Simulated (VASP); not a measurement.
# CaF2 (Fm-3m) in VASP: a series of runs

Aim: see how the results for CaF2 move with the level of theory and the settings. Levels: r2SCANh, r2SCAN50. Tasks: single point.

Program: VASP 6.6.1. These are calculated values, not measurements. Logs are shortened: lines on timing, memory, paths and dates and some standing lists are left out, and cuts for length are marked.

## (1) The cell of the first run

The structure is cubic, space group Fm-3m (No. 225). The conventional cell has a = 5.462 Å, b = 5.462 Å, c = 5.462 Å, α = 90.00°, β = 90.00°, γ = 90.00°. Ca (site symmetry m-3m) has 8 F at 2.37 Å within 3.1 Å. F (site symmetry -43m) has 4 Ca at 2.37 Å and 6 F at 2.73 Å within 3.1 Å.

## (2) Single point, r2SCANh

Contents of POSCAR:

```
CaF2
1.0
    0.0000000000      2.7310000000      2.7310000000
    2.7310000000      0.0000000000      2.7310000000
    2.7310000000      2.7310000000      0.0000000000
Ca F
1 2
Direct
    0.0000000000      0.0000000000      0.0000000000
    0.7500000000      0.7500000000      0.7500000000
    0.2500000000      0.2500000000      0.2500000000
```

Contents of INCAR.step1:

```
  PREC = Accurate
  ENCUT = 580
  EDIFF = 1E-5
  ISMEAR = -1
  SIGMA = 0.05
  LREAL = F
  LASPH = T
  NELM = 120
  ALGO = Normal
  ISIF = 2
  LWAVE = T
  LCHARG = F
  NBANDS = 19
  GGA = PE
  GGA_COMPAT = F
```

Contents of INCAR.step2:

```
  PREC = Accurate
  ENCUT = 580
  EDIFF = 1E-6
  ISMEAR = -1
  SIGMA = 0.05
  LREAL = F
  LASPH = T
  NELM = 120
  ALGO = Normal
  ISIF = 2
  LWAVE = F
  LCHARG = F
  METAGGA = R2SCAN
  LHFCALC = T
  AEXX = 0.1
  LMIXTAU = T
  PRECFOCK = Normal
  NBANDS = 19
  ISTART = 1
  GGA_COMPAT = F
```

Contents of KPOINTS:

```
regular mesh
0
Gamma
  4 4 4
```

Potentials or basis: VASP PAW PBE potentials, release 64 (Ca_sv, F).

On the command line:

```bash
$ cat potpaw_PBE.64/Ca_sv/POTCAR potpaw_PBE.64/F/POTCAR > POTCAR
$ cp INCAR.step1 INCAR
$ mpirun -np 1 vasp_std > vasp.out
$ cp INCAR.step2 INCAR
$ mpirun -np 1 vasp_std > vasp.out
```

OUTCAR:

```text
PREC = Accurate
   ENCUT = 580
   EDIFF = 1E-6
   ISMEAR = -1
   LREAL = F
   LASPH = T
   NELM = 120
   ISIF = 2
   METAGGA = R2SCAN
   LHFCALC = T
   AEXX = 0.1
   PRECFOCK = Normal
   ISTART = 1

 ion  position               nearest neighbor table
   1  0.000  0.000  0.000-   2 2.37   2 2.37   2 2.37   2 2.37   3 2.37   3 2.37   3 2.37   3 2.37

   2  0.750  0.750  0.750-   1 2.37   1 2.37   1 2.37   1 2.37
   3  0.250  0.250  0.250-   1 2.37   1 2.37   1 2.37   1 2.37

  LATTYP: Found a face centered cubic cell.
 ALAT       =     5.4620000000

  Lattice vectors:

 A1 = (   0.0000000000,   2.7310000000,   2.7310000000)
 A2 = (   2.7310000000,   0.0000000000,   2.7310000000)
 A3 = (   2.7310000000,   2.7310000000,   0.0000000000)

Analysis of symmetry for initial positions (statically):
=====================================================================
 Subroutine PRICEL returns:
 Original cell was already a primitive cell.

 Routine SETGRP: Setting up the symmetry group for a
 face centered cubic supercell.

 Subroutine GETGRP returns: Found 48 space group operations
 (whereof 48 operations were pure point group operations)
 out of a pool of 48 trial point group operations.

The static configuration has the point symmetry O_h .

Analysis of symmetry for dynamics (positions and initial velocities):
=====================================================================
 Subroutine PRICEL returns:
 Original cell was already a primitive cell.

 Routine SETGRP: Setting up the symmetry group for a
 face centered cubic supercell.

 Subroutine GETGRP returns: Found 48 space group operations
 (whereof 48 operations were pure point group operations)
 out of a pool of 48 trial point group operations.

The dynamic configuration has the point symmetry O_h .

 Subroutine INISYM returns: Found 48 space group operations
 (whereof 48 operations are pure point group operations),
 and found     1 'primitive' translations

----------------------------------------------------------------------------------------

                                     Primitive cell

  volume of cell :      40.7376

  direct lattice vectors                    reciprocal lattice vectors
     0.000000000  2.731000000  2.731000000    -0.183083120  0.183083120  0.183083120
     2.731000000  0.000000000  2.731000000     0.183083120 -0.183083120  0.183083120
     2.731000000  2.731000000  0.000000000     0.183083120  0.183083120 -0.183083120

  length of vectors
     3.862217239  3.862217239  3.862217239     0.317109265  0.317109265  0.317109265

  position of ions in fractional coordinates (direct lattice)
     0.000000000  0.000000000  0.000000000
     0.750000000  0.750000000  0.750000000
     0.250000000  0.250000000  0.250000000

  ion indices of the primitive-cell ions
   primitive index   ion index
                 1           1
                 2           2
                 3           3

----------------------------------------------------------------------------------------

 KPOINTS: regular mesh

Automatic generation of k-mesh.
 Grid dimensions read from file:
 generate k-points for:    4    4    4

 Generating k-lattice:

  Cartesian coordinates                     Fractional coordinates (reciprocal lattice)
    -0.045770780  0.045770780  0.045770780     0.250000000  0.000000000  0.000000000
     0.045770780 -0.045770780  0.045770780     0.000000000  0.250000000  0.000000000
     0.045770780  0.045770780 -0.045770780     0.000000000  0.000000000  0.250000000

  Length of vectors
     0.079277316  0.079277316  0.079277316

  Shift w.r.t. Gamma in fractional coordinates (k-lattice)
     0.000000000  0.000000000  0.000000000

 Subroutine IBZKPT returns following result:
 ===========================================

 Found      8 irreducible k-points:

 Following reciprocal coordinates:
            Coordinates               Weight
  0.000000  0.000000  0.000000      1.000000
  0.250000  0.000000  0.000000      8.000000
  0.500000  0.000000  0.000000      4.000000
  0.250000  0.250000  0.000000      6.000000
  0.500000  0.250000  0.000000     24.000000
 -0.250000  0.250000  0.000000     12.000000
  0.500000  0.500000  0.000000      3.000000
 -0.250000  0.500000  0.250000      6.000000
   k-points           NKPTS =      8   k-points in BZ     NKDIM =     64   number of bands    NBANDS=     19
   number of dos      NEDOS =    301   number of ions     NIONS =      3
   total plane-waves  NPLWV =  27000
   dimension x,y,z NGX =    30 NGY =   30 NGZ =   30
   dimension x,y,z NGXF=    60 NGYF=   60 NGZF=   60
   ions per type =               1   2
   NGX,Y,Z   is equivalent  to a cutoff of  12.91, 12.91, 12.91 a.u.
   NGXF,Y,Z  is equivalent  to a cutoff of  25.83, 25.83, 25.83 a.u.
 SYSTEM =  unknown system
   PREC   = accura    normal or accurate (medium, high low for compatibility)
   ISTART =      1    job   : 0-new  1-cont  2-samecut
   ICHARG =      0    charge: 1-file 2-atom 10-const
   ISPIN  =      1    spin polarized calculation?
   LNONCOLLINEAR =      F non collinear calculations
   LSORBIT =      F    spin-orbit coupling
   LASPH  =      T    aspherical Exc in radial PAW
   ENCUT  =  580.0 eV  42.63 Ry    6.53 a.u.   7.58  7.58  7.58*2*pi/ulx,y,z
   NELM   =    120;   NELMIN=  2; NELMDL=  0     # of ELM steps
   EDIFF  = 0.1E-05   stopping-criterion for ELM
   LREAL  =      F    real-space projection
   EDIFFG = 0.1E-04   stopping-criterion for IOM
   NSW    =      0    number of steps for IOM
   IBRION =     -1    ionic relax: 0-MD 1-quasi-New 2-CG
   NFREE  =      0    steps in history (QN), initial steepest desc. (CG)
   ISIF   =      2    stress and relaxation
   ISYM   =      3    0-nonsym 1-usesym 2-fastsym
   POTIM  = 0.5000    time-step for ionic-motion
   TEBEG  =    0.0;   TEEND  =   0.0 temperature during run
   PSTRESS=    0.0 pullay stress
   NELECT =      24.0000    total number of electrons
   NUPDOWN=      -1.0000    fix difference up-down
   EMIN   =  10.00;   EMAX   =-10.00  energy-range for DOS
   EFERMI =   0.00;   METHOD = LEGACY
   ISMEAR =    -1;   SIGMA  =   0.05  broadening in eV -4-tet -1-fermi 0-gaus
   EFERMI_NEDOS =   21; number of points for ismear=-14 and -15
   IALGO  =     38    algorithm
   IMIX   =      1    mixing-type and parameters
     AMIX     =   0.40;   BMIX     =  1.00
     AMIX_MAG =   1.60;   BMIX_MAG =  1.00
  volume/ion in A,a.u.               =      13.58        91.64
  Fermi-wavevector in a.u.,A,eV,Ry     =   1.372398  2.593457 25.626266  1.883477
  Thomas-Fermi vector in A             =   2.498009
   LORBIT       =      0    0 simple, 1 ext, 2 COOP (PROOUT), +10 PAW based schemes
   METAGGA = R2SCAN    functional components
   LHFCALC =     T    Hartree Fock is set to
   PRECFOCK=normal    Normal, Fast or Accurate (Low or Medium for compatibility)
   ENCUT4O =  -1.0   cutoff for four orbital integrals eV
   NKREDX  =     1    reduce k-point grid by
   NKREDY  =     1    reduce k-point grid by
   NKREDZ  =     1    reduce k-point grid by
   AEXX    =    0.1000 exact exchange contribution
   HFSCREEN=    0.0000 screening length (either q_TF or 0.3 A-1)
   HFSCREENC=   0.0000 screening length for correlation (either q_TF or 0.3 A-1)
   ENCUTFOCK=  -1.0 apply spherical cutoff to Coloumb kernel
   IVDW    =     0    specifies the selected vdW correction
   LEPSILON=     F    determine dielectric tensor
   LRPA    =     F    only Hartree local field effects (RPA)
 non-spin polarized calculation
  energy-cutoff  :      580.00
  volume of cell :       40.74
 maximum number of plane-waves:      1308
  NGX = 24; NGY = 24; NGZ = 24

 number of electron      23.9999987 magnetization

 Free energy of the ion-electron system (eV)
  ---------------------------------------------------
  ext. energy  EPLUGINS =         0.00000000
  ---------------------------------------------------
  free energy    TOTEN  =       -26.70273234 eV

  energy without entropy =      -26.70273234  energy(sigma->0) =      -26.70273234

 E-fermi :  -1.1573     XC(G=0):  -9.3348

 val. band max:       -2.2828972931   @ k =   0.5000   0.5000   0.0000
 cond. band min:       6.6836568624   @ k =   0.0000   0.0000   0.0000
 fundamental gap:      8.9665541555
 Fermi energy:        -1.1573282259

 k-point     1 :       0.0000    0.0000    0.0000
  band No.  band energies     occupation
      1     -40.1595      2.00000
      2     -23.8356      2.00000
      3     -23.0701      2.00000
      4     -19.7537      2.00000
      5     -19.7537      2.00000
      6     -19.7537      2.00000
[... 11 lines left out ...]
     18      11.2322      0.00000
     19      16.6075      0.00000

 k-point     2 :       0.2500    0.0000    0.0000
  band No.  band energies     occupation
      1     -40.1421      2.00000
      2     -23.8965      2.00000
      3     -23.2283      2.00000
      4     -19.7759      2.00000
      5     -19.7759      2.00000
      6     -19.5670      2.00000
[... 11 lines left out ...]
     18      11.0885      0.00000
     19      14.6184      0.00000

 k-point     3 :       0.5000    0.0000    0.0000
  band No.  band energies     occupation
      1     -40.1246      2.00000
      2     -23.8603      2.00000
      3     -23.4917      2.00000
      4     -19.7980      2.00000
      5     -19.7980      2.00000
      6     -19.3623      2.00000
[... 11 lines left out ...]
     18      10.9460      0.00000
     19      13.6851      0.00000

 k-point     4 :       0.2500    0.2500    0.0000
  band No.  band energies     occupation
      1     -40.1363      2.00000
      2     -23.9551      2.00000
      3     -23.2233      2.00000
      4     -19.8088      2.00000
      5     -19.8088      2.00000
      6     -19.4713      2.00000
[... 11 lines left out ...]
     18      11.0199      0.00000
     19      16.1325      0.00000

 k-point     5 :       0.5000    0.2500    0.0000
  band No.  band energies     occupation
      1     -40.1188      2.00000
      2     -23.9022      2.00000
      3     -23.5116      2.00000
      4     -19.8309      2.00000
      5     -19.7075      2.00000
      6     -19.3777      2.00000
[... 11 lines left out ...]
     18      12.0625      0.00000
     19      14.5270      0.00000

 k-point     6 :      -0.2500    0.2500    0.0000
  band No.  band energies     occupation
      1     -40.1246      2.00000
      2     -23.8555      2.00000
      3     -23.5010      2.00000
      4     -19.7983      2.00000
      5     -19.6351      2.00000
      6     -19.5201      2.00000
[... 11 lines left out ...]
     18      11.6544      0.00000
     19      14.8343      0.00000

 k-point     7 :       0.5000    0.5000    0.0000
  band No.  band energies     occupation
      1     -40.1131      2.00000
      2     -24.0617      2.00000
      3     -23.3706      2.00000
      4     -19.8635      2.00000
      5     -19.8635      2.00000
      6     -19.1899      2.00000
[... 11 lines left out ...]
     18      13.0697      0.00000
     19      14.5452      0.00000

 k-point     8 :      -0.2500    0.5000    0.2500
  band No.  band energies     occupation
      1     -40.1131      2.00000
      2     -23.7468      2.00000
      3     -23.7468      2.00000
      4     -19.8660      2.00000
      5     -19.4941      2.00000
      6     -19.4941      2.00000
[... 11 lines left out ...]
     18      14.0044      0.00000
     19      15.5490      0.00000

------------------------ aborting loop because EDIFF is reached ----------------------------------------

  FORCE on cell =-STRESS in cart. coord.  units (eV):
  Direction    XX          YY          ZZ          XY          YZ          ZX
  --------------------------------------------------------------------------------------
  -------------------------------------------------------------------------------------
  Total       -0.2517304     -0.2517304     -0.2517304      0.0000000      0.0000000      0.0000000
  in kB       -9.9003631     -9.9003631     -9.9003631      0.0000000      0.0000000      0.0000000
  external PRESSURE =      -9.9003631 kB  Pullay stress =       0.0000000 kB

 VOLUME and BASIS-vectors are now :
 -----------------------------------------------------------------------------
  energy-cutoff  :      580.00
  volume of cell :       40.74
      direct lattice vectors                 reciprocal lattice vectors
     0.000000000  2.731000000  2.731000000    -0.183083120  0.183083120  0.183083120
     2.731000000  0.000000000  2.731000000     0.183083120 -0.183083120  0.183083120
     2.731000000  2.731000000  0.000000000     0.183083120  0.183083120 -0.183083120

 POSITION                                       TOTAL-FORCE (eV/Angst)
 -----------------------------------------------------------------------------------
      0.00000      0.00000      0.00000         0.000000      0.000000     -0.000000
      4.09650      4.09650      4.09650        -0.000000     -0.000000     -0.000000
      1.36550      1.36550      1.36550         0.000000      0.000000      0.000000
 -----------------------------------------------------------------------------------
    total drift:                               -0.000000     -0.000000     -0.000000

  FREE ENERGIE OF THE ION-ELECTRON SYSTEM (eV)
  ---------------------------------------------------
  free  energy   TOTEN  =       -26.7027323395 eV

  energy  without entropy=      -26.7027323395  energy(sigma->0) =      -26.70273234
```

Wall time 13 min (1 thread of Oxide Virtual Turin-like, shared host); peak memory 0.15 GiB.

What came out:

```yaml
Free_energy: -26.7027 eV
Pressure: -1.0 GPa
Band_gap_on_the_k_mesh: 8.97 eV (least direct gap 9.23 eV)
```

Caveat: the k points lie up to 0.50 Å⁻¹ apart; the PAW data sets were made with another functional, which shifts forces and pressure a little. A k mesh can miss the band edges.

## (3) Single point, r2SCAN50

POSCAR is that of step 2.

Contents of INCAR.step1:

```
SYSTEM = CaF2
PREC = Accurate ; ENCUT = 580
EDIFF = 1E-5 ; ISMEAR = -1
SIGMA = 0.05 ; LREAL = .False.
LASPH = .True. ; NELM = 120
ALGO = Normal ; ISIF = 2
LWAVE = .True. ; LCHARG = .False.
NBANDS = 19 ; GGA = PE
GGA_COMPAT = .False.
```

Contents of INCAR.step2:

```
SYSTEM = CaF2
PREC = Accurate ; ENCUT = 580
EDIFF = 1E-6 ; ISMEAR = -1
SIGMA = 0.05 ; LREAL = .False.
LASPH = .True. ; NELM = 120
ALGO = Normal ; ISIF = 2
LWAVE = .False. ; LCHARG = .False.
METAGGA = R2SCAN ; LHFCALC = .True.
AEXX = 0.5 ; LMIXTAU = .True.
PRECFOCK = Normal ; NBANDS = 19
ISTART = 1 ; GGA_COMPAT = .False.
```

Contents of KPOINTS:

```
regular mesh
0
Gamma
  4 4 4
  0 0 0
```

Potentials or basis: VASP PAW PBE potentials, release 64 (Ca_sv, F).

On the command line:

```bash
$ cat potpaw_PBE.64/Ca_sv/POTCAR potpaw_PBE.64/F/POTCAR > POTCAR
$ cp INCAR.step1 INCAR
$ mpirun -np 1 vasp_std > vasp.out
$ cp INCAR.step2 INCAR
$ mpirun -np 1 vasp_std > vasp.out
```

Wall time 26 min (1 thread of Oxide Virtual Turin-like, shared host); peak memory 0.16 GiB.

The run converged. Its results:

| Item | Value |
| --- | --- |
| Free energy | -29.8265 eV |
| Pressure | -2.6 GPa |
| Band gap on the k mesh | 13.14 eV (least direct gap 13.42 eV) |

Levels at points of the mesh, in eV from the valence-band top:
| k point | band 9 | band 10 | band 11 | band 12 | band 13 | band 14 | band 15 | band 16 |
| --- | --- | --- | --- | --- | --- | --- | --- | --- |
| (0.00, 0.00, 0.00) | -2.29 | -0.28 | -0.28 | -0.28 | 13.14 | 16.42 | 16.42 | 19.02 |
| (0.50, 0.00, 0.00) | -1.41 | -1.33 | -0.93 | -0.93 | 16.52 | 16.62 | 16.62 | 17.07 |
| (0.50, 0.50, 0.00) | -1.83 | -0.37 | -0.37 | 0.00 | 14.53 | 16.90 | 17.67 | 18.65 |

Caveat: the k points lie up to 0.50 Å⁻¹ apart; the PAW data sets were made with another functional, which shifts forces and pressure a little.
